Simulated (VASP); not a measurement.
Write the native input for VASP 6.6.1 that does the following.

| Quantity | Value |
| --- | --- |
| Task | relaxation of cell and atoms |
| Functional | PBE |
| Dispersion | D3(BJ) |
| Potentials or basis | VASP PAW PBE potentials, release 64 (La, Pd, P) |
| Cutoff | 600 eV |
| k mesh | 6 × 6 × 6 |
| Occupations | gaussian, width 0.1 eV |
| Spin | no spin polarisation |
| Dipole correction | no |
| Further INCAR settings | LREAL = Auto; ALGO = Normal; EDIFF = 1e-07; IBRION = 2; EDIFFG = -0.005; NSW = 70; ISIF = 3 |

The structure of LaPPd3 lies in POSCAR:

```
LaPPd3
1.0
   -4.5570641056      4.5570641056      4.5570641056
    4.5570641056     -4.5570641056      4.5570641056
    4.5570641056      4.5570641056     -4.5570641056
La Pd P
4 12 4
Direct
    0.0000000000      0.0000000000      0.0000000000
    0.0000000000      0.5000000000      0.5000000000
    0.5000000000      0.0000000000      0.5000000000
    0.5000000000      0.5000000000      0.0000000000
    0.3170415832      0.3170415832      0.5400895387
    0.6829584168      0.2230479555      0.0000000000
    0.7769520445      0.7769520445      0.4599104613
    0.2230479555      0.6829584168      0.0000000000
    0.5400895387      0.3170415832      0.3170415832
    1.0000000000      0.6829584168      0.2230479555
    0.4599104613      0.7769520445      0.7769520445
    0.0000000000      0.2230479555      0.6829584168
    0.3170415832      0.5400895387      0.3170415832
    0.2230479555      0.0000000000      0.6829584168
    0.7769520445      0.4599104613      0.7769520445
    0.6829584168      1.0000000000      0.2230479555
    0.6202257010      0.6202257010      0.6202257010
    0.3797742990      0.0000000000      0.0000000000
    0.0000000000      0.0000000000      0.3797742990
    0.0000000000      0.3797742990      0.0000000000
```

One way to write it, as run:

INCAR

```
PREC     = Accurate       # precision mode
ENCUT    = 600            # plane-wave cutoff, eV
EDIFF    = 1E-7           # SCF threshold, eV
ISMEAR   = 0              # smearing method
SIGMA    = 0.1            # smearing width, eV
LREAL    = Auto         
LASPH    = T              # aspherical terms in the spheres
NELM     = 80             # most SCF steps
ALGO     = Normal         # electronic algorithm
ISIF     = 3              # what is computed and relaxed
LWAVE    = F              # write WAVECAR
LCHARG   = F              # write CHGCAR
GGA      = PE             # functional
IVDW     = 12             # dispersion correction
IBRION   = 2              # ionic algorithm
NSW      = 70             # ionic steps
EDIFFG   = -0.005         # ionic threshold
LUSENCCL = F
```

KPOINTS

```
regular mesh
0
Gamma
  6 6 6
```

Potentials or basis: VASP PAW PBE potentials, release 64 (La, Pd, P).

The run is started by

```bash
$ cat potpaw_PBE.64/La/POTCAR potpaw_PBE.64/Pd/POTCAR potpaw_PBE.64/P/POTCAR > POTCAR
$ mpirun -np 1 vasp_std > vasp.out
```

Results of the run:

```
Relaxed volume                        : 18.15 Å³/atom
Relaxed cell                          : a = 7.784 Å, b = 7.784 Å, c = 7.784 Å, α = 109.47°, β = 109.47°, γ = 109.47°
Space group after relaxing (to 0.1 Å) : I-43m (No. 217)
Energy gained by relaxing             : 12.1 meV/atom
Ionic steps                           : 18
Pressure after relaxing               : 0.0 GPa
Largest force after relaxing          : 0.003 eV/Å
Band gap on the k mesh                : 0.03 eV (least direct gap 0.04 eV)
Dispersion energy per atom            : -0.563 eV
```

Caveat: spin-orbit coupling is left out, which moves the levels of the heavy elements.

Run time: 84 min on 1 × NVIDIA H100 80GB with 1 thread of AMD EPYC 7R13 Processor (Zen 3), with other jobs on the host, peak memory 1.9 GiB.
